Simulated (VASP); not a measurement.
# Ga4N5 in VASP: single point with PBEsol

Aim: the single point of Ga4N5 with PBEsol.

Program: VASP 6.6.1. These are calculated values, not measurements. Logs are shortened: lines on timing, memory, paths and dates and some standing lists are left out, and cuts for length are marked.

## Step 1: The cell of the first run

The cell holds a slab with vacuum, 9 atoms: a = 3.183 Å, b = 3.183 Å, c = 27.418 Å, α = 90.00°, β = 90.00°, γ = 120.00°.

## Step 2: Single point, PBEsol, collinear spin

Contents of INCAR:

```
PREC     = Accurate       # precision mode
ENCUT    = 520            # plane-wave cutoff, eV
EDIFF    = 1E-6           # SCF threshold, eV
ISMEAR   = 0              # smearing method
SIGMA    = 0.05           # smearing width, eV
LREAL    = False          # projectors in reciprocal space
LASPH    = True           # aspherical terms in the spheres
NELM     = 200            # most SCF steps
ALGO     = Normal         # electronic algorithm
ISIF     = 2              # what is computed and relaxed
LWAVE    = False          # write WAVECAR
LCHARG   = True           # write CHGCAR
ISPIN    = 2              # spin polarisation
MAGMOM   = 0 0 0 0 3 0 0 0 0 # initial moments
LORBIT   = 11             # projections on sites
LDIPOL   = True         
IDIPOL   = 3            
DIPOL    = 0.5 0.5 0.487
GGA      = PS             # functional
LELF     = True           # ELF
LVHAR    = True         
LVACPOTAV= True         
NBANDS   = 52             # bands
GGA_COMPAT= False        
NELMDL   = -8
```

Contents of KPOINTS:

```
Automatic mesh
0
Gamma
  9 9 1
```

Contents of POSCAR:

```
Ga4N5
1.0
    3.1825784895      0.0000000000      0.0000000000
   -1.5912892448      2.7561938215      0.0000000000
    0.0000000000      0.0000000000     27.4179595787
N Ga
5 4
Direct
    0.3333333333      0.6666666667      0.3100157755
    0.6666666667      0.3333333333      0.4045783570
    0.3333333333      0.6666666667      0.4986637719
    0.6666666667      0.3333333333      0.5928584004
    0.0000000000      0.0000000000      0.6624270389
    0.6666666667      0.3333333333      0.3333515916
    0.3333333333      0.6666666667      0.4279141731
    0.6666666667      0.3333333333      0.5230338486
    0.3333333333      0.6666666667      0.6271657746
```

Potentials or basis: VASP PAW PBE potentials, release 64 (N, Ga_d).

On the command line:

```sh
> cat potpaw_PBE.64/N/POTCAR potpaw_PBE.64/Ga_d/POTCAR > POTCAR
> mpirun -np 1 vasp_std > vasp.out
```

OUTCAR:

```text
PREC = Accurate
   ENCUT = 520
   EDIFF = 1E-6
   ISMEAR = 0
   LREAL = False
   LASPH = True
   NELM = 200
   ISIF = 2
   ISPIN = 2
   LORBIT = 11
   GGA = PS
   NELMDL = -8

 ion  position               nearest neighbor table
   1  0.333  0.667  0.310-   6 1.95   6 1.95   6 1.95
   2  0.667  0.333  0.405-   7 1.95   7 1.95   7 1.95   6 1.95
   3  0.333  0.667  0.499-   7 1.94   8 1.96   8 1.96   8 1.96
   4  0.667  0.333  0.593-   8 1.91   9 2.06   9 2.06   9 2.06
   5  0.000  0.000  0.662-   9 2.08   9 2.08   9 2.08
   6  0.667  0.333  0.333-   1 1.95   1 1.95   1 1.95   2 1.95
   7  0.333  0.667  0.428-   3 1.94   2 1.95   2 1.95   2 1.95
   8  0.667  0.333  0.523-   4 1.91   3 1.96   3 1.96   3 1.96
   9  0.333  0.667  0.627-   4 2.06   4 2.06   4 2.06   5 2.08   5 2.08   5 2.08

  LATTYP: Found a hexagonal cell.
 ALAT       =     3.1825784895
 C/A-ratio  =     8.6150144196

  Lattice vectors:

 A1 = (   3.1825784895,   0.0000000000,   0.0000000000)
 A2 = (  -1.5912892448,   2.7561938215,   0.0000000000)
 A3 = (   0.0000000000,   0.0000000000,  27.4179595787)

Analysis of symmetry for initial positions (statically):
=====================================================================
 Subroutine PRICEL returns:
 Original cell was already a primitive cell.

 Routine SETGRP: Setting up the symmetry group for a
 hexagonal supercell.

 Subroutine GETGRP returns: Found  6 space group operations
 (whereof  6 operations were pure point group operations)
 out of a pool of 24 trial point group operations.

The static configuration has the point symmetry C_3v.

Analysis of symmetry for dynamics (positions and initial velocities):
=====================================================================
 Subroutine PRICEL returns:
 Original cell was already a primitive cell.

 Routine SETGRP: Setting up the symmetry group for a
 hexagonal supercell.

 Subroutine GETGRP returns: Found  6 space group operations
 (whereof  6 operations were pure point group operations)
 out of a pool of 24 trial point group operations.

The dynamic configuration has the point symmetry C_3v.

Analysis of structural, dynamic, and magnetic symmetry:
=====================================================================
 Subroutine PRICEL returns:
 Original cell was already a primitive cell.

 Routine SETGRP: Setting up the symmetry group for a
 hexagonal supercell.

 Subroutine GETGRP returns: Found  6 space group operations
 (whereof  6 operations were pure point group operations)
 out of a pool of 24 trial point group operations.

The overall configuration has the point symmetry C_3v.

 Subroutine INISYM returns: Found  6 space group operations
 (whereof  6 operations are pure point group operations),
 and found     1 'primitive' translations

----------------------------------------------------------------------------------------

                                     Primitive cell

  volume of cell :     240.5049

  direct lattice vectors                    reciprocal lattice vectors
     3.182578489  0.000000000  0.000000000     0.314210632  0.181409593  0.000000000
    -1.591289245  2.756193822  0.000000000     0.000000000  0.362819186  0.000000000
     0.000000000  0.000000000 27.417959579     0.000000000  0.000000000  0.036472444

  length of vectors
     3.182578489  3.182578490 27.417959579     0.362819186  0.362819186  0.036472444

  position of ions in fractional coordinates (direct lattice)
     0.333333333  0.666666667  0.310015775
     0.666666667  0.333333333  0.404578357
     0.333333333  0.666666667  0.498663772
     0.666666667  0.333333333  0.592858400
     0.000000000  0.000000000  0.662427039
     0.666666667  0.333333333  0.333351592
     0.333333333  0.666666667  0.427914173
     0.666666667  0.333333333  0.523033849
     0.333333333  0.666666667  0.627165775

  ion indices of the primitive-cell ions
   primitive index   ion index
                 1           1
                 2           2
                 3           3
                 4           4
                 5           5
                 6           6
                 7           7
                 8           8
                 9           9

----------------------------------------------------------------------------------------

 KPOINTS: Automatic mesh
[... 52 lines left out ...]
   LASPH  =      T    aspherical Exc in radial PAW
   ENCUT  =  520.0 eV  38.22 Ry    6.18 a.u.   5.92  5.92 50.98*2*pi/ulx,y,z
   NELM   =    200;   NELMIN=  2; NELMDL= -8     # of ELM steps
   EDIFF  = 0.1E-05   stopping-criterion for ELM
   LREAL  =      F    real-space projection
   EDIFFG = 0.1E-04   stopping-criterion for IOM
   NSW    =      0    number of steps for IOM
   IBRION =     -1    ionic relax: 0-MD 1-quasi-New 2-CG
   NFREE  =      0    steps in history (QN), initial steepest desc. (CG)
   ISIF   =      2    stress and relaxation
   ISYM   =      2    0-nonsym 1-usesym 2-fastsym
   POTIM  = 0.5000    time-step for ionic-motion
   TEBEG  =    0.0;   TEEND  =   0.0 temperature during run
   PSTRESS=    0.0 pullay stress
   NELECT =      77.0000    total number of electrons
   NUPDOWN=      -1.0000    fix difference up-down
   EMIN   =  10.00;   EMAX   =-10.00  energy-range for DOS
   EFERMI =   0.00;   METHOD = LEGACY
   ISMEAR =     0;   SIGMA  =   0.05  broadening in eV -4-tet -1-fermi 0-gaus
   EFERMI_NEDOS =   21; number of points for ismear=-14 and -15
   IALGO  =     38    algorithm
   IMIX   =      4    mixing-type and parameters
     AMIX     =   0.40;   BMIX     =  1.00
     AMIX_MAG =   1.60;   BMIX_MAG =  1.00
  volume/ion in A,a.u.               =      26.72       180.33
  Fermi-wavevector in a.u.,A,eV,Ry     =   1.119946  2.116391 17.065501  1.254279
  Thomas-Fermi vector in A             =   2.256589
   LORBIT       =     11    0 simple, 1 ext, 2 COOP (PROOUT), +10 PAW based schemes
   GGA     = PS    functional components
   LHFCALC =     F    Hartree Fock is set to
   AEXX    =    0.0000 exact exchange contribution
   IVDW    =     0    specifies the selected vdW correction
   LEPSILON=     F    determine dielectric tensor
   LRPA    =     F    only Hartree local field effects (RPA)
 spin polarized calculation
 Gauss-broadening in eV      SIGMA  =   0.05
  energy-cutoff  :      520.00
  volume of cell :      240.50
 maximum number of plane-waves:      6518
 NGX is ok and might be reduce to    24

 dipolmoment           0.000000      0.000000     -0.001486 electrons x Angstroem

 number of electron      77.0000003 magnetization       1.3960709

 dipolmoment           0.000000      0.000000      0.012300 electrons x Angstroem

 Free energy of the ion-electron system (eV)
  ---------------------------------------------------
  ext. energy  EPLUGINS =         0.00000000
  ---------------------------------------------------
  free energy    TOTEN  =       -54.71627754 eV

  energy without entropy =      -54.70703194  energy(sigma->0) =      -54.71165474

 E-fermi :  -1.8723     XC(G=0):  -5.4201

 val. band max:       -1.9032241417   @ k =   0.3333  -0.0000   0.0000
 cond. band min:      -1.8627212583   @ k =   0.1111  -0.0000   0.0000
 fundamental gap:      0.0405028835
 Fermi energy:        -1.8723028832

 spin component 1

 k-point     1 :       0.0000    0.0000    0.0000
  band No.  band energies     occupation
      1     -18.1215      1.00000
      2     -17.9002      1.00000
      3     -17.3753      1.00000
      4     -16.4715      1.00000
      5     -15.8475      1.00000
      6     -15.6605      1.00000
[... 625 lines left out ...]
     49       7.3905      0.00000
     50       8.0177      0.00000
 Fermi energy:        -1.8723028832

 spin component 2

 k-point     1 :       0.0000    0.0000    0.0000
  band No.  band energies     occupation
      1     -18.0659      1.00000
      2     -17.4857      1.00000
      3     -17.0418      1.00000
      4     -16.9408      1.00000
      5     -15.6655      1.00000
      6     -15.6655      1.00000
[... 625 lines left out ...]
     49       7.2342      0.00000
     50       7.9620      0.00000
 [bands above 50 left out]

------------------------ aborting loop because EDIFF is reached ----------------------------------------

  FORCE on cell =-STRESS in cart. coord.  units (eV):
  Direction    XX          YY          ZZ          XY          YZ          ZX
  --------------------------------------------------------------------------------------
  -------------------------------------------------------------------------------------
  Total       -1.8993873     -1.8993873     -0.8930994      0.0000000      0.0000000      0.0000000
  in kB      -12.6531919    -12.6531919     -5.9495805      0.0000000      0.0000000      0.0000000
  external PRESSURE =     -10.4186548 kB  Pullay stress =       0.0000000 kB

 VOLUME and BASIS-vectors are now :
 -----------------------------------------------------------------------------
  energy-cutoff  :      520.00
  volume of cell :      240.50
      direct lattice vectors                 reciprocal lattice vectors
     3.182578489  0.000000000  0.000000000     0.314210632  0.181409593  0.000000000
    -1.591289245  2.756193822  0.000000000     0.000000000  0.362819186  0.000000000
     0.000000000  0.000000000 27.417959579     0.000000000  0.000000000  0.036472444

 POSITION                                       TOTAL-FORCE (eV/Angst)
 -----------------------------------------------------------------------------------
     -0.00000      1.83746      8.50000        -0.000000     -0.000000      1.707277
      1.59129      0.91873     11.09271         0.000000     -0.000000      0.142496
     -0.00000      1.83746     13.67234        -0.000000      0.000000     -0.012743
      1.59129      0.91873     16.25497        -0.000000      0.000000     -0.014612
      0.00000      0.00000     18.16240        -0.000000      0.000000      0.016298
      1.59129      0.91873      9.13982         0.000000      0.000000     -1.867000
     -0.00000      1.83746     11.73253        -0.000000      0.000000      0.028494
      1.59129      0.91873     14.34052         0.000000     -0.000000      0.019843
     -0.00000      1.83746     17.19561        -0.000000      0.000000     -0.020052
 -----------------------------------------------------------------------------------
    total drift:                               -0.000002     -0.000001     -0.002212

  FREE ENERGIE OF THE ION-ELECTRON SYSTEM (eV)
  ---------------------------------------------------
  free  energy   TOTEN  =       -54.7162775436 eV

  energy  without entropy=      -54.7070319379  energy(sigma->0) =      -54.71165474

 vacuum level on the upper side and lower side of the slab         5.004         4.750

 total charge

# of ion       s       p       d       tot
------------------------------------------
    1        1.254   2.349   0.000   3.603
    2        1.226   2.495   0.000   3.720
    3        1.221   2.498   0.000   3.718
    4        1.256   2.378   0.000   3.635
    5        1.311   2.166   0.000   3.477
    6        0.798   0.906  10.166  11.870
    7        0.792   0.910  10.184  11.886
    8        0.792   0.902  10.178  11.872
    9        0.747   0.809  10.148  11.704
--------------------------------------------------
tot          9.396  15.413  40.677  65.485

 magnetization (x)

# of ion       s       p       d       tot
------------------------------------------
    1       -0.019  -0.409   0.000  -0.428
    2       -0.002  -0.074   0.000  -0.077
    3        0.001   0.010   0.000   0.011
    4        0.024   0.415   0.000   0.440
    5        0.026   1.052   0.000   1.078
    6        0.011   0.004  -0.031  -0.016
    7        0.002   0.000  -0.004  -0.001
    8        0.002   0.013   0.011   0.026
    9       -0.041  -0.025   0.088   0.022
--------------------------------------------------
tot          0.005   0.986   0.064   1.055
```

Wall time 57 min (1 thread of Oxide Virtual Turin-like, shared host); peak memory 0.5 GiB.

Results:

* Free energy: -54.7163 eV
* Largest force: 1.867 eV/Å
* Net moment: 1.40 μB per cell
* Site moments: N -0.43, -0.08, +0.01, +0.44, +1.08; Ga -0.02, -0.00, +0.03, +0.02 μB
* Valence electrons inside the program's atomic spheres: N 3.60, 3.72, 3.63, 3.48 (each value once); Ga 11.87, 11.89, 11.70 (each value once)

Forces on the atoms (eV/Å):
```
N    0.000  0.000  1.707
N    0.000  0.000  0.142
N    0.000  0.000 -0.013
N    0.000  0.000 -0.015
N    0.000  0.000  0.016
Ga   0.000  0.000 -1.867
Ga   0.000  0.000  0.028
Ga   0.000  0.000  0.020
Ga   0.000  0.000 -0.020
```

Caveat: the PAW data sets were made with another functional, which shifts forces and pressure a little.
